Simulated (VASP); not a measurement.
# Pd (Fm-3m) in VASP: notebook

The runs below take Pd through single point, with r2SCAN.

All numbers are computed with VASP 6.6.1; they aren't measurements. Logs are shortened: lines on timing, memory, paths and dates and some standing lists are left out, and cuts for length are marked.

## Step 1: The cell of the first run

It takes space group Fm-3m (No. 225, cubic). The conventional cell has a = 3.905 Å, b = 3.905 Å, c = 3.905 Å, α = 90.00°, β = 90.00°, γ = 90.00°. Pd (site symmetry m-3m) has 12 Pd at 2.76 Å within 3.6 Å.

## Step 2: Single point, r2SCAN

Contents of POSCAR:

```
Pd
1.0
    0.0000000000      1.9526249235      1.9526249235
    1.9526249235      0.0000000000      1.9526249235
    1.9526249235      1.9526249235      0.0000000000
Pd
1
Direct
    0.0000000000      0.0000000000      0.0000000000
```

Contents of INCAR.step1:

```
SYSTEM = Pd
PREC = Accurate
ENCUT = 550
ISMEAR = 1
SIGMA = 0.1
LREAL = .FALSE.
LASPH = .TRUE.
NELM = 120
NBANDS = 11
GGA = PE
ALGO = Normal
EDIFF = 1E-5
LWAVE = .TRUE.
LCHARG = .FALSE.
GGA_COMPAT = .FALSE.
```

Contents of INCAR.step2:

```
SYSTEM = Pd
PREC = Accurate
ENCUT = 550
EDIFF = 1E-6
ISMEAR = 1
SIGMA = 0.1
LREAL = .FALSE.
LASPH = .TRUE.
NELM = 120
ALGO = Normal
ISIF = 2
LWAVE = .FALSE.
LCHARG = .FALSE.
METAGGA = R2SCAN
LMIXTAU = .TRUE.
NBANDS = 11
ISTART = 1
GGA_COMPAT = .FALSE.
```

Contents of KPOINTS:

```
regular mesh
0
G
  10 10 10
  0 0 0
```

Potentials or basis: VASP PAW PBE potentials, release 64 (Pd).

Started as:

```
$ cat potpaw_PBE.64/Pd/POTCAR > POTCAR
$ cp INCAR.step1 INCAR
$ mpirun -np 1 vasp_std > vasp.out
$ cp INCAR.step2 INCAR
$ mpirun -np 1 vasp_std > vasp.out
```

OUTCAR:

```text
SYSTEM = Pd
   PREC = Accurate
   ENCUT = 550
   EDIFF = 1E-6
   ISMEAR = 1
   LREAL = .FALSE.
   LASPH = .TRUE.
   NELM = 120
   ISIF = 2
   METAGGA = R2SCAN
   ISTART = 1

 ion  position               nearest neighbor table
   1  0.000  0.000  0.000-

  LATTYP: Found a face centered cubic cell.
 ALAT       =     3.9052498470

  Lattice vectors:

 A1 = (   0.0000000000,   1.9526249235,   1.9526249235)
 A2 = (   1.9526249235,   0.0000000000,   1.9526249235)
 A3 = (   1.9526249235,   1.9526249235,   0.0000000000)

Analysis of symmetry for initial positions (statically):
=====================================================================
 Subroutine PRICEL returns:
 Original cell was already a primitive cell.

 Routine SETGRP: Setting up the symmetry group for a
 face centered cubic supercell.

 Subroutine GETGRP returns: Found 48 space group operations
 (whereof 48 operations were pure point group operations)
 out of a pool of 48 trial point group operations.

The static configuration has the point symmetry O_h .

Analysis of symmetry for dynamics (positions and initial velocities):
=====================================================================
 Subroutine PRICEL returns:
 Original cell was already a primitive cell.

 Routine SETGRP: Setting up the symmetry group for a
 face centered cubic supercell.

 Subroutine GETGRP returns: Found 48 space group operations
 (whereof 48 operations were pure point group operations)
 out of a pool of 48 trial point group operations.

The dynamic configuration has the point symmetry O_h .

 Subroutine INISYM returns: Found 48 space group operations
 (whereof 48 operations are pure point group operations),
 and found     1 'primitive' translations

----------------------------------------------------------------------------------------

                                     Primitive cell

  volume of cell :      14.8897

  direct lattice vectors                    reciprocal lattice vectors
     0.000000000  1.952624923  1.952624923    -0.256065563  0.256065563  0.256065563
     1.952624923  0.000000000  1.952624923     0.256065563 -0.256065563  0.256065563
     1.952624923  1.952624923  0.000000000     0.256065563  0.256065563 -0.256065563

  length of vectors
     2.761428649  2.761428649  2.761428649     0.443518565  0.443518565  0.443518565

  position of ions in fractional coordinates (direct lattice)
     0.000000000  0.000000000  0.000000000

  ion indices of the primitive-cell ions
   primitive index   ion index
                 1           1

----------------------------------------------------------------------------------------

 KPOINTS: regular mesh

Automatic generation of k-mesh.
 Grid dimensions read from file:
 generate k-points for:   10   10   10

 Generating k-lattice:

  Cartesian coordinates                     Fractional coordinates (reciprocal lattice)
    -0.025606556  0.025606556  0.025606556     0.100000000  0.000000000  0.000000000
     0.025606556 -0.025606556  0.025606556     0.000000000  0.100000000  0.000000000
     0.025606556  0.025606556 -0.025606556     0.000000000  0.000000000  0.100000000

  Length of vectors
     0.044351856  0.044351856  0.044351856

  Shift w.r.t. Gamma in fractional coordinates (k-lattice)
     0.000000000  0.000000000  0.000000000

 Subroutine IBZKPT returns following result:
 ===========================================

 Found     47 irreducible k-points:

 Following reciprocal coordinates:
            Coordinates               Weight
  0.000000  0.000000  0.000000      1.000000
  0.100000  0.000000  0.000000      8.000000
  0.200000  0.000000  0.000000      8.000000
  0.300000  0.000000  0.000000      8.000000
  0.400000  0.000000  0.000000      8.000000
  0.500000  0.000000  0.000000      4.000000
[... 16 lines left out ...]
  0.300000  0.300000  0.000000      6.000000
  0.400000  0.300000  0.000000     24.000000
 [... further k-points ...]
   k-points           NKPTS =     47   k-points in BZ     NKDIM =     47   number of bands    NBANDS=     11
   number of dos      NEDOS =    301   number of ions     NIONS =      1
   total plane-waves  NPLWV =  13824
   dimension x,y,z NGX =    24 NGY =   24 NGZ =   24
   dimension x,y,z NGXF=    48 NGYF=   48 NGZF=   48
   ions per type =               1
   NGX,Y,Z   is equivalent  to a cutoff of  14.45, 14.45, 14.45 a.u.
   NGXF,Y,Z  is equivalent  to a cutoff of  28.90, 28.90, 28.90 a.u.
 SYSTEM =  Pd
   PREC   = accura    normal or accurate (medium, high low for compatibility)
   ISTART =      1    job   : 0-new  1-cont  2-samecut
   ICHARG =      0    charge: 1-file 2-atom 10-const
   ISPIN  =      1    spin polarized calculation?
   LNONCOLLINEAR =      F non collinear calculations
   LSORBIT =      F    spin-orbit coupling
   LASPH  =      T    aspherical Exc in radial PAW
   ENCUT  =  550.0 eV  40.42 Ry    6.36 a.u.   5.28  5.28  5.28*2*pi/ulx,y,z
   NELM   =    120;   NELMIN=  2; NELMDL=  0     # of ELM steps
   EDIFF  = 0.1E-05   stopping-criterion for ELM
   LREAL  =      F    real-space projection
   EDIFFG = 0.1E-04   stopping-criterion for IOM
   NSW    =      0    number of steps for IOM
   IBRION =     -1    ionic relax: 0-MD 1-quasi-New 2-CG
   NFREE  =      0    steps in history (QN), initial steepest desc. (CG)
   ISIF   =      2    stress and relaxation
   ISYM   =      2    0-nonsym 1-usesym 2-fastsym
   POTIM  = 0.5000    time-step for ionic-motion
   TEBEG  =    0.0;   TEEND  =   0.0 temperature during run
   PSTRESS=    0.0 pullay stress
   NELECT =      10.0000    total number of electrons
   NUPDOWN=      -1.0000    fix difference up-down
   EMIN   =  10.00;   EMAX   =-10.00  energy-range for DOS
   EFERMI =   0.00;   METHOD = LEGACY
   ISMEAR =     1;   SIGMA  =   0.10  broadening in eV -4-tet -1-fermi 0-gaus
   EFERMI_NEDOS =   21; number of points for ismear=-14 and -15
   IALGO  =     38    algorithm
   IMIX   =      4    mixing-type and parameters
     AMIX     =   0.40;   BMIX     =  1.00
     AMIX_MAG =   1.60;   BMIX_MAG =  1.00
  volume/ion in A,a.u.               =      14.89       100.48
  Fermi-wavevector in a.u.,A,eV,Ry     =   1.433659  2.709224 27.965135  2.055379
  Thomas-Fermi vector in A             =   2.553153
   LORBIT       =      0    0 simple, 1 ext, 2 COOP (PROOUT), +10 PAW based schemes
   METAGGA = R2SCAN    functional components
   LHFCALC =     F    Hartree Fock is set to
   AEXX    =    0.0000 exact exchange contribution
   IVDW    =     0    specifies the selected vdW correction
   LEPSILON=     F    determine dielectric tensor
   LRPA    =     F    only Hartree local field effects (RPA)
 non-spin polarized calculation
 Methfessel and Paxton  Order N= 1 SIGMA  =   0.10
  energy-cutoff  :      550.00
  volume of cell :       14.89
 maximum number of plane-waves:       448
 NGX is ok and might be reduce to    24

 number of electron       9.9999998 magnetization

 Free energy of the ion-electron system (eV)
  ---------------------------------------------------
  ext. energy  EPLUGINS =         0.00000000
  ---------------------------------------------------
  free energy    TOTEN  =       -22.96019950 eV

  energy without entropy =      -22.96250185  energy(sigma->0) =      -22.96096695

 E-fermi :   9.4451     XC(G=0): -14.0621

 val. band max:        9.4324507817   @ k =   0.5000   0.1000   0.0000
 cond. band min:       9.4579608542   @ k =  -0.4000   0.4000   0.0000
 fundamental gap:      0.0255100726
 Fermi energy:         9.4451163442

 k-point     1 :       0.0000    0.0000    0.0000
  band No.  band energies     occupation
      1       2.3359      2.00000
      2       6.5783      2.00000
      3       6.5783      2.00000
      4       6.5783      2.00000
      5       8.1646      2.00000
      6       8.1646      2.00000
      7      27.4716      0.00000
      8      31.9465      0.00000
      9      32.4027      0.00000
     10      32.4027      0.00000
     11      32.4027      0.00000

 k-point     2 :       0.1000    0.0000    0.0000
  band No.  band energies     occupation
      1       2.7025      2.00000
      2       6.4599      2.00000
      3       6.6985      2.00000
      4       6.6985      2.00000
      5       8.1139      2.00000
      6       8.1139      2.00000
      7      27.7957      0.00000
      8      30.3522      0.00000
      9      31.9692      0.00000
     10      32.8029      0.00000
     11      32.8029      0.00000

 k-point     3 :       0.2000    0.0000    0.0000
  band No.  band energies     occupation
      1       3.6134      2.00000
      2       6.3631      2.00000
      3       6.8758      2.00000
      4       6.8758      2.00000
      5       8.1574      2.00000
      6       8.1574      2.00000
      7      26.4378      0.00000
      8      28.7411      0.00000
      9      31.9608      0.00000
     10      33.7294      0.00000
     11      33.7294      0.00000

 k-point     4 :       0.3000    0.0000    0.0000
  band No.  band energies     occupation
      1       4.2162      2.00000
      2       6.7844      2.00000
      3       6.7844      2.00000
      4       7.2427      2.00000
      5       8.6062      2.00000
      6       8.6062      2.00000
      7      22.6924      0.00000
      8      28.1354      0.00000
      9      31.9562      0.00000
     10      33.6758      0.00000
     11      33.6758      0.00000

 k-point     5 :       0.4000    0.0000    0.0000
  band No.  band energies     occupation
      1       4.1729      2.00000
      2       6.5901      2.00000
      3       6.5901      2.00000
      4       9.1691      2.00067
      5       9.1691      2.00067
      6       9.3155      2.06949
      7      19.0389      0.00000
      8      27.2262      0.00000
      9      31.9573      0.00000
     10      32.1639      0.00000
     11      32.1639      0.00000
[... 211 lines left out ...]
 k-point    21 :      -0.3000    0.2000    0.0000
  band No.  band energies     occupation
      1       5.1862      2.00000
      2       6.1504      2.00000
      3       6.7041      2.00000
      4       7.3066      2.00000
      5       8.3952      2.00000
      6      11.8864      0.00000
      7      20.9676      0.00000
      8      24.6211      0.00000
      9      29.6982      0.00000
     10      31.9908      0.00000
     11      32.1239      0.00000

 k-point    22 :      -0.2000    0.2000    0.0000
  band No.  band energies     occupation
      1       5.1400      2.00000
      2       5.8640      2.00000
      3       6.6709      2.00000
      4       7.4741      2.00000
      5       7.6745      2.00000
      6      10.1515     -0.00000
      7      24.4767      0.00000
      8      25.2752      0.00000
      9      30.9280      0.00000
     10      32.0133      0.00000
     11      33.6323      0.00000

 k-point    23 :       0.3000    0.3000    0.0000
  band No.  band energies     occupation
      1       4.6261      2.00000
      2       4.9729      2.00000
      3       8.3820      2.00000
      4       8.3820      2.00000
      5       8.4348      2.00000
      6       8.9209      2.00000
      7      26.7950      0.00000
      8      26.7950      0.00000
      9      27.2423      0.00000
     10      30.5576      0.00000
     11      31.5276      0.00000

 k-point    24 :       0.4000    0.3000    0.0000
  band No.  band energies     occupation
      1       4.5823      2.00000
      2       4.8325      2.00000
      3       8.0460      2.00000
      4       8.4794      2.00000
      5       9.3394      2.06013
      6      10.6700     -0.00000
      7      23.7653      0.00000
      8      25.3580      0.00000
      9      25.7790      0.00000
     10      30.9901      0.00000
     11      31.9380      0.00000

 [... further k-points ...]

------------------------ aborting loop because EDIFF is reached ----------------------------------------

  FORCE on cell =-STRESS in cart. coord.  units (eV):
  Direction    XX          YY          ZZ          XY          YZ          ZX
  --------------------------------------------------------------------------------------
  -------------------------------------------------------------------------------------
  Total        0.0567213      0.0567213      0.0567213     -0.0000000     -0.0000000      0.0000000
  in kB        6.1033748      6.1033748      6.1033748     -0.0000000     -0.0000000      0.0000000
  external PRESSURE =       6.1033748 kB  Pullay stress =       0.0000000 kB

 VOLUME and BASIS-vectors are now :
 -----------------------------------------------------------------------------
  energy-cutoff  :      550.00
  volume of cell :       14.89
      direct lattice vectors                 reciprocal lattice vectors
     0.000000000  1.952624923  1.952624923    -0.256065563  0.256065563  0.256065563
     1.952624923  0.000000000  1.952624923     0.256065563 -0.256065563  0.256065563
     1.952624923  1.952624923  0.000000000     0.256065563  0.256065563 -0.256065563

 POSITION                                       TOTAL-FORCE (eV/Angst)
 -----------------------------------------------------------------------------------
      0.00000      0.00000      0.00000         0.000000     -0.000000      0.000000
 -----------------------------------------------------------------------------------
    total drift:                               -0.000000      0.000000      0.000000

  FREE ENERGIE OF THE ION-ELECTRON SYSTEM (eV)
  ---------------------------------------------------
  free  energy   TOTEN  =       -22.9601994984 eV

  energy  without entropy=      -22.9625018544  energy(sigma->0) =      -22.96096695
```

Run time: 38 s. Hardware: 1 thread of Intel Xeon (Emerald Rapids), shared host; peak memory 0.14 GiB.

What came out:

| Item | Value |
| --- | --- |
| Free energy | -22.9602 eV |
| Pressure | 0.6 GPa |
| Band gap on the k mesh | zero (bands 5 and 6 overlap by 1.64 eV) |

Caveat: the PAW data sets were made with another functional, which shifts forces and pressure a little.

## Step 3: Single point, r2SCAN

POSCAR is that of step 2.

Contents of INCAR.step1:

```
SYSTEM = Pd
PREC = Accurate
ENCUT = 550
ISMEAR = 1
SIGMA = 0.1
LREAL = .False.
LASPH = .True.
NELM = 120
NBANDS = 11
GGA = PE
ALGO = Normal
EDIFF = 1E-5
LWAVE = .True.
LCHARG = .False.
GGA_COMPAT = .False.
```

Contents of INCAR.step2:

```
SYSTEM = Pd
PREC = Accurate
ENCUT = 550
EDIFF = 1E-6
ISMEAR = 1
SIGMA = 0.1
LREAL = .False.
LASPH = .True.
NELM = 120
ALGO = Normal
ISIF = 2
LWAVE = .False.
LCHARG = .False.
METAGGA = R2SCAN
LMIXTAU = .True.
NBANDS = 11
ISTART = 1
GGA_COMPAT = .False.
```

Contents of KPOINTS:

```
regular mesh
0
Gamma
  13 13 13
  0 0 0
```

Potentials or basis: VASP PAW PBE potentials, release 64 (Pd).

Started as:

```
$ cat potpaw_PBE.64/Pd/POTCAR > POTCAR
$ cp INCAR.step1 INCAR
$ mpirun -np 1 vasp_std > vasp.out
$ cp INCAR.step2 INCAR
$ mpirun -np 1 vasp_std > vasp.out
```

Run time: 46 s. Hardware: 1 thread of Intel Xeon 8481C, shared host; peak memory 0.15 GiB.

It converged, with:

| Item | Value |
| --- | --- |
| Free energy | -22.9511 eV |
| Pressure | 1.0 GPa |
| Band gap on the k mesh | zero (bands 5 and 6 overlap by 1.61 eV) |

Levels at points of the mesh, in eV from the Fermi level:
```tsv
k point	band 2	band 3	band 4	band 5	band 6	band 7	band 8	band 9
(0.00, 0.00, 0.00)	-2.89	-2.89	-2.89	-1.30	-1.30	17.99	22.51	22.92
```

Caveat: the PAW data sets were made with another functional, which shifts forces and pressure a little.

The gap in the log of VASP goes by the Fermi energy; the results here count the filled bands.